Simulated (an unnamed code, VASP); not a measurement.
**Two plane-wave programs on BaTiO3**

File INCAR:

```
SYSTEM = BaTiO3
PREC = Accurate
ENCUT = 1340
EDIFF = 1E-6
ISMEAR = 0
SIGMA = 0.01
LREAL = .False.
LASPH = .True.
NELM = 120
ALGO = Normal
ISIF = 2
LWAVE = .False.
LCHARG = .True.
GGA = PE
LELF = .True.
LVHAR = .True.
NBANDS = 28
GGA_COMPAT = .False.
```

The input KPOINTS:

```
regular mesh
0
Gamma
  4 4 4
  0 0 0
```

The input POSCAR:

```
BaTiO3
1.0
    3.9738700000      0.0491400000     -0.0376400000
    0.0491400000      4.2095200000     -0.0094600000
   -0.0378100000     -0.0095100000      3.9934200000
Ba Ti O
1 1 3
Direct
    0.0135340528      0.9970013417      0.0282073095
    0.5262100000      0.5032200000      0.4668900000
    0.4648300000      0.5315200000      0.0142500000
    0.4559600000      0.9838900000      0.4934600000
    0.0050800000      0.4811500000      0.5275000000
```

Input for the unnamed code:

```yaml
crystal:
  lattice:
    - [3.97387, 0.04914, -0.03764]
    - [0.04914, 4.20952, -0.00946]
    - [-0.03781, -0.00951, 3.99342]
  atoms:
    - { symbol: Ba, position: [0.013534052760685474, 0.9970013416638964, 0.028207309533696098] }
    - { symbol: Ti, position: [0.52621, 0.50322, 0.46689] }
    - { symbol: O, position: [0.46483, 0.53152, 0.01425] }
    - { symbol: O, position: [0.45596, 0.98389, 0.49346] }
    - { symbol: O, position: [0.00508, 0.48115, 0.5275] }
basis:
  ecutwfc: 540.0
  xc_grid: 2
kpoints:
  mp_grid:
    grid: [4, 4, 4]
hamiltonian:
  xc: pbe
scf:
  convergence:
    dr2_threshold: 1.0e-09
  occupations:
    method: fixed
output:
  forces: true
  stress: true
```

Alike in both runs: task single point; functional PBE; k mesh 4 × 4 × 4; no spin polarisation.

|  | VASP | unnamed code |
| --- | --- | --- |
| version | VASP 6.6.1 | unnamed code |
| potentials or method | VASP PAW PBE potentials, release 64 (Ba_sv, Ti_sv, O_h), cutoff 1340 eV | plane waves, PAW |
| occupations | gaussian, width 0.01 eV | fixed |
| valence electrons in the cell | 40 | 40 |

```csv
,VASP,unnamed code,unnamed code less VASP
pressure (GPa),1.5,-0.1,-1.58
"traceless stress, the component that is largest in VASP (GPa)",-5.80,-5.47,+0.322
rms of the force components (eV/Å),0.808,0.771,-0.0372
```

Atom by atom the forces differ by 0.067 eV/Å (rms over components). The unnamed code's warnings: stress scf threshold loose.

Neither program's run includes spin-orbit coupling.
